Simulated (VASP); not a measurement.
# CsI (Fm-3m) in VASP: single point with r2SCAN

Aim: the single point of CsI with r2SCAN.

Everything below comes from runs of VASP 6.6.1. Logs are shortened: lines on timing, memory, paths and dates and some standing lists are left out, and cuts for length are marked.

### 1 The cell of the first run

It takes space group Fm-3m (No. 225, cubic). Conventional cell: a = 7.810 Å, b = 7.810 Å, c = 7.810 Å, α = 90.00°, β = 90.00°, γ = 90.00°. Cs (site symmetry m-3m) has 6 I at 3.91 Å within 5.1 Å. I (site symmetry m-3m) has 6 Cs at 3.91 Å within 5.1 Å.

### 2 Single point, r2SCAN

Input file POSCAR:

```
CsI
1.0
    0.0000000000      3.9050812520      3.9050812520
    3.9050812520      0.0000000000      3.9050812520
    3.9050812520      3.9050812520      0.0000000000
Cs I
1 1
Direct
    0.0000000000      0.0000000000      0.0000000000
    0.5000000000      0.5000000000      0.5000000000
```

Input file INCAR.step1:

```
PREC = Accurate
ENCUT = 550
ISMEAR = 0
SIGMA = 0.1
LREAL = False
LASPH = True
NELM = 120
NBANDS = 15
GGA = PE
ALGO = Normal
EDIFF = 1E-5
LWAVE = True
LCHARG = False
GGA_COMPAT = False
```

Input file INCAR.step2:

```
PREC = Accurate
ENCUT = 550
EDIFF = 1E-6
ISMEAR = 0
SIGMA = 0.1
LREAL = False
LASPH = True
NELM = 120
ALGO = Normal
ISIF = 2
LWAVE = False
LCHARG = False
METAGGA = R2SCAN
LMIXTAU = True
NBANDS = 15
ISTART = 1
GGA_COMPAT = False
```

Input file KPOINTS:

```
Automatic mesh
0
Gamma
  4 4 4
```

Potentials or basis: VASP PAW PBE potentials, release 64 (Cs_sv, I).

Run with:

```console
$ cat potpaw_PBE.64/Cs_sv/POTCAR potpaw_PBE.64/I/POTCAR > POTCAR
$ cp INCAR.step1 INCAR
$ mpirun -np 1 vasp_std > vasp.out
$ cp INCAR.step2 INCAR
$ mpirun -np 1 vasp_std > vasp.out
```

OUTCAR:

```text
PREC = Accurate
   ENCUT = 550
   EDIFF = 1E-6
   ISMEAR = 0
   LREAL = False
   LASPH = True
   NELM = 120
   ISIF = 2
   METAGGA = R2SCAN
   ISTART = 1

 ion  position               nearest neighbor table
   1  0.000  0.000  0.000-
   2  0.500  0.500  0.500-

  LATTYP: Found a face centered cubic cell.
 ALAT       =     7.8101625040

  Lattice vectors:

 A1 = (   0.0000000000,   3.9050812520,   3.9050812520)
 A2 = (   3.9050812520,   0.0000000000,   3.9050812520)
 A3 = (   3.9050812520,   3.9050812520,   0.0000000000)

Analysis of symmetry for initial positions (statically):
=====================================================================
 Subroutine PRICEL returns:
 Original cell was already a primitive cell.

 Routine SETGRP: Setting up the symmetry group for a
 face centered cubic supercell.

 Subroutine GETGRP returns: Found 48 space group operations
 (whereof 48 operations were pure point group operations)
 out of a pool of 48 trial point group operations.

The static configuration has the point symmetry O_h .

Analysis of symmetry for dynamics (positions and initial velocities):
=====================================================================
 Subroutine PRICEL returns:
 Original cell was already a primitive cell.

 Routine SETGRP: Setting up the symmetry group for a
 face centered cubic supercell.

 Subroutine GETGRP returns: Found 48 space group operations
 (whereof 48 operations were pure point group operations)
 out of a pool of 48 trial point group operations.

The dynamic configuration has the point symmetry O_h .

 Subroutine INISYM returns: Found 48 space group operations
 (whereof 48 operations are pure point group operations),
 and found     1 'primitive' translations

----------------------------------------------------------------------------------------

                                     Primitive cell

  volume of cell :     119.1023

  direct lattice vectors                    reciprocal lattice vectors
     0.000000000  3.905081252  3.905081252    -0.128038309  0.128038309  0.128038309
     3.905081252  0.000000000  3.905081252     0.128038309 -0.128038309  0.128038309
     3.905081252  3.905081252  0.000000000     0.128038309  0.128038309 -0.128038309

  length of vectors
     5.522618869  5.522618869  5.522618869     0.221768856  0.221768856  0.221768856

  position of ions in fractional coordinates (direct lattice)
     0.000000000  0.000000000  0.000000000
     0.500000000  0.500000000  0.500000000

  ion indices of the primitive-cell ions
   primitive index   ion index
                 1           1
                 2           2

----------------------------------------------------------------------------------------

 KPOINTS: Automatic mesh

Automatic generation of k-mesh.
 Grid dimensions read from file:
 generate k-points for:    4    4    4

 Generating k-lattice:

  Cartesian coordinates                     Fractional coordinates (reciprocal lattice)
    -0.032009577  0.032009577  0.032009577     0.250000000  0.000000000  0.000000000
     0.032009577 -0.032009577  0.032009577     0.000000000  0.250000000  0.000000000
     0.032009577  0.032009577 -0.032009577     0.000000000  0.000000000  0.250000000

  Length of vectors
     0.055442214  0.055442214  0.055442214

  Shift w.r.t. Gamma in fractional coordinates (k-lattice)
     0.000000000  0.000000000  0.000000000

 Subroutine IBZKPT returns following result:
 ===========================================

 Found      8 irreducible k-points:

 Following reciprocal coordinates:
            Coordinates               Weight
  0.000000  0.000000  0.000000      1.000000
  0.250000  0.000000  0.000000      8.000000
  0.500000  0.000000  0.000000      4.000000
  0.250000  0.250000  0.000000      6.000000
  0.500000  0.250000  0.000000     24.000000
 -0.250000  0.250000  0.000000     12.000000
  0.500000  0.500000  0.000000      3.000000
 -0.250000  0.500000  0.250000      6.000000
   k-points           NKPTS =      8   k-points in BZ     NKDIM =      8   number of bands    NBANDS=     15
   number of dos      NEDOS =    301   number of ions     NIONS =      2
   total plane-waves  NPLWV =  74088
   dimension x,y,z NGX =    42 NGY =   42 NGZ =   42
   dimension x,y,z NGXF=    84 NGYF=   84 NGZF=   84
   ions per type =               1   1
   NGX,Y,Z   is equivalent  to a cutoff of  12.64, 12.64, 12.64 a.u.
   NGXF,Y,Z  is equivalent  to a cutoff of  25.29, 25.29, 25.29 a.u.
 SYSTEM =  unknown system
   PREC   = accura    normal or accurate (medium, high low for compatibility)
   ISTART =      1    job   : 0-new  1-cont  2-samecut
   ICHARG =      0    charge: 1-file 2-atom 10-const
   ISPIN  =      1    spin polarized calculation?
   LNONCOLLINEAR =      F non collinear calculations
   LSORBIT =      F    spin-orbit coupling
   LASPH  =      T    aspherical Exc in radial PAW
   ENCUT  =  550.0 eV  40.42 Ry    6.36 a.u.  10.56 10.56 10.56*2*pi/ulx,y,z
   NELM   =    120;   NELMIN=  2; NELMDL=  0     # of ELM steps
   EDIFF  = 0.1E-05   stopping-criterion for ELM
   LREAL  =      F    real-space projection
   EDIFFG = 0.1E-04   stopping-criterion for IOM
   NSW    =      0    number of steps for IOM
   IBRION =     -1    ionic relax: 0-MD 1-quasi-New 2-CG
   NFREE  =      0    steps in history (QN), initial steepest desc. (CG)
   ISIF   =      2    stress and relaxation
   ISYM   =      2    0-nonsym 1-usesym 2-fastsym
   POTIM  = 0.5000    time-step for ionic-motion
   TEBEG  =    0.0;   TEEND  =   0.0 temperature during run
   PSTRESS=    0.0 pullay stress
   NELECT =      16.0000    total number of electrons
   NUPDOWN=      -1.0000    fix difference up-down
   EMIN   =  10.00;   EMAX   =-10.00  energy-range for DOS
   EFERMI =   0.00;   METHOD = LEGACY
   ISMEAR =     0;   SIGMA  =   0.10  broadening in eV -4-tet -1-fermi 0-gaus
   EFERMI_NEDOS =   21; number of points for ismear=-14 and -15
   IALGO  =     38    algorithm
   IMIX   =      4    mixing-type and parameters
     AMIX     =   0.40;   BMIX     =  1.00
     AMIX_MAG =   1.60;   BMIX_MAG =  1.00
  volume/ion in A,a.u.               =      59.55       401.87
  Fermi-wavevector in a.u.,A,eV,Ry     =   0.838445  1.584432  9.564767  0.702991
  Thomas-Fermi vector in A             =   1.952501
   LORBIT       =      0    0 simple, 1 ext, 2 COOP (PROOUT), +10 PAW based schemes
   METAGGA = R2SCAN    functional components
   LHFCALC =     F    Hartree Fock is set to
   AEXX    =    0.0000 exact exchange contribution
   IVDW    =     0    specifies the selected vdW correction
   LEPSILON=     F    determine dielectric tensor
   LRPA    =     F    only Hartree local field effects (RPA)
 non-spin polarized calculation
 Gauss-broadening in eV      SIGMA  =   0.10
  energy-cutoff  :      550.00
  volume of cell :      119.10
 maximum number of plane-waves:      3511
   NGX = 21   NGY = 21   NGZ = 21

 number of electron      15.9999998 magnetization

 Free energy of the ion-electron system (eV)
  ---------------------------------------------------
  ext. energy  EPLUGINS =         0.00000000
  ---------------------------------------------------
  free energy    TOTEN  =       -53.11731101 eV

  energy without entropy =      -53.11731101  energy(sigma->0) =      -53.11731101

 E-fermi :  -0.5500     XC(G=0):  -7.0647

 val. band max:       -1.0811494615   @ k =   0.0000   0.0000   0.0000
 cond. band min:       3.3612822452   @ k =   0.0000   0.0000   0.0000
 fundamental gap:      4.4424317068
 Fermi energy:        -0.5499606015

 k-point     1 :       0.0000    0.0000    0.0000
  band No.  band energies     occupation
      1     -21.5719      2.00000
      2     -11.5672      2.00000
      3      -7.9958      2.00000
      4      -7.9958      2.00000
      5      -7.9958      2.00000
      6      -1.0811      2.00000
      7      -1.0811      2.00000
      8      -1.0811      2.00000
      9       3.3613      0.00000
     10       5.0817      0.00000
     11       5.0817      0.00000
     12       5.0817      0.00000
     13       5.7826      0.00000
     14       5.7826      0.00000
     15       8.0310      0.00000

 k-point     2 :       0.2500    0.0000    0.0000
  band No.  band energies     occupation
      1     -21.5679      2.00000
      2     -11.5883      2.00000
      3      -7.9969      2.00000
      4      -7.9968      2.00000
      5      -7.9699      2.00000
      6      -1.5025      2.00000
      7      -1.2494      2.00000
      8      -1.2494      2.00000
      9       4.3805      0.00000
     10       5.0774      0.00000
     11       5.6710      0.00000
     12       5.6710      0.00000
     13       6.5933      0.00000
     14       6.5934      0.00000
     15       9.3328      0.00000

 k-point     3 :       0.5000    0.0000    0.0000
  band No.  band energies     occupation
      1     -21.5639      2.00000
      2     -11.6092      2.00000
      3      -7.9979      2.00000
      4      -7.9978      2.00000
      5      -7.9441      2.00000
      6      -1.8397      2.00000
      7      -1.4029      2.00000
      8      -1.4029      2.00000
      9       5.1799      0.00000
     10       5.7265      0.00000
     11       6.8694      0.00000
     12       6.8694      0.00000
     13       7.7186      0.00000
     14       7.7187      0.00000
     15       8.4637      0.00000
[... 55 lines left out ...]
 k-point     7 :       0.5000    0.5000    0.0000
  band No.  band energies     occupation
      1     -21.5618      2.00000
      2     -11.5353      2.00000
      3      -8.1551      2.00000
      4      -8.0598      2.00000
      5      -8.0598      2.00000
      6      -1.3828      2.00000
      7      -1.1798      2.00000
      8      -1.1798      2.00000
      9       3.7782      0.00000
     10       5.5082      0.00000
     11       6.5969      0.00000
     12       7.0390      0.00000
     13       7.2257      0.00000
     14       7.8603      0.00000
     15       7.8603      0.00000

 k-point     8 :      -0.2500    0.5000    0.2500
  band No.  band energies     occupation
      1     -21.5616      2.00000
      2     -11.5574      2.00000
      3      -8.1074      2.00000
      4      -8.1074      2.00000
      5      -7.9737      2.00000
      6      -1.4902      2.00000
      7      -1.3060      2.00000
      8      -1.3060      2.00000
      9       5.0428      0.00000
     10       5.0428      0.00000
     11       6.3580      0.00000
     12       6.4266      0.00000
     13       7.8904      0.00000
     14       8.3405      0.00000
     15       8.5911      0.00000

------------------------ aborting loop because EDIFF is reached ----------------------------------------

  FORCE on cell =-STRESS in cart. coord.  units (eV):
  Direction    XX          YY          ZZ          XY          YZ          ZX
  --------------------------------------------------------------------------------------
  -------------------------------------------------------------------------------------
  Total       -0.0440590     -0.0440590     -0.0440590     -0.0000000     -0.0000000      0.0000000
  in kB       -0.5926861     -0.5926861     -0.5926861     -0.0000000     -0.0000000      0.0000000
  external PRESSURE =      -0.5926861 kB  Pullay stress =       0.0000000 kB

 VOLUME and BASIS-vectors are now :
 -----------------------------------------------------------------------------
  energy-cutoff  :      550.00
  volume of cell :      119.10
      direct lattice vectors                 reciprocal lattice vectors
     0.000000000  3.905081252  3.905081252    -0.128038309  0.128038309  0.128038309
     3.905081252  0.000000000  3.905081252     0.128038309 -0.128038309  0.128038309
     3.905081252  3.905081252  0.000000000     0.128038309  0.128038309 -0.128038309

 POSITION                                       TOTAL-FORCE (eV/Angst)
 -----------------------------------------------------------------------------------
      0.00000      0.00000      0.00000        -0.000000     -0.000000     -0.000000
      3.90508      3.90508      3.90508         0.000000      0.000000      0.000000
 -----------------------------------------------------------------------------------
    total drift:                               -0.000000     -0.000000     -0.000000

  FREE ENERGIE OF THE ION-ELECTRON SYSTEM (eV)
  ---------------------------------------------------
  free  energy   TOTEN  =       -53.1173110063 eV

  energy  without entropy=      -53.1173110063  energy(sigma->0) =      -53.11731101
```

Wall time 1.9 min (1 thread of Intel Xeon 8259CL, shared host); peak memory 0.28 GiB.

Results:

- Free energy: -53.1173 eV
- Pressure: -0.1 GPa
- Band gap on the k mesh: 4.44 eV

Caveat: the PAW data sets were made with another functional, which shifts forces and pressure a little; spin-orbit coupling is left out, which moves the levels of the heavy elements. A k mesh can miss the band edges.
